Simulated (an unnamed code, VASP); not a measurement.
## One calculation of CaZr2N3, two programs

```xyz
6
Lattice="5.1324 0.0000 0.0000 -2.5662 4.4448 0.0000 0.0000 0.0000 3.9819" Properties=species:S:1:pos:R:3 pbc="T T T"
Ca    0.0000    0.0000    0.0000
Zr    0.0000    2.9632    0.0000
Zr    2.5662    1.4816    0.0000
N     2.5662    0.0000    1.9910
N     1.2831    2.2224    1.9910
N    -1.2831    2.2224    1.9910
```

Change from the starting cell: species swapped into the SmAl3Pd2 type (P6/mmm, No. 191).

Alike in both runs: task relaxation of cell and atoms; functional PBE; k mesh 6 × 6 × 4; occupations gaussian, width 0.1 eV; no spin polarisation.

|  | VASP | unnamed code |
| --- | --- | --- |
| version | VASP 6.6.1 | unnamed code |
| potentials or method | VASP PAW PBE potentials, release 64 (Ca_sv, Zr_sv, N) | scalar-relativistic, plane waves, PAW |
| plane-wave cutoff (eV) | 600 | 420 |
| valence electrons in the cell | 49 | 49 |

VASP gave:

```
gap on the k mesh at the Fermi level, each at its own relaxed structure (eV)  : none
relaxed volume (Å³/atom)                                                      : 14.35
relaxed length of the cell vector where the two differ most in proportion (Å) : 5.777
```

Q: Which values does the unnamed code return?

A: gap on the k mesh at the Fermi level, each at its own relaxed structure (eV): none; relaxed volume (Å³/atom): 14.33; relaxed length of the cell vector where the two differ most in proportion (Å): 5.774.

A gap of «none» marks a metal or a gap that the smearing closes.

The k mesh is coarse, so the values compare programs but aren't converged.

Cost of the runs:

|  | VASP | unnamed code |
| --- | --- | --- |
| wall time | not given | 39 s |
| run on | 1 core | 1 thread |
| processor | Intel Xeon 8259CL | AMD EPYC 7R43 (Zen 3) |
| launch command | `mpirun -np 1 vasp_std > vasp.out` | `dft run input.yaml --threads 1 --pin off --max-ram 2560MiB --backend cpu --events-out ev --progress --plain --runs-dir out` |

Each time is that of a single run on a host shared with other jobs, which can slow it. The unnamed code's time covers its whole relaxation, of 11 steps. The unnamed code was a development build. These times show the scale of the cost.
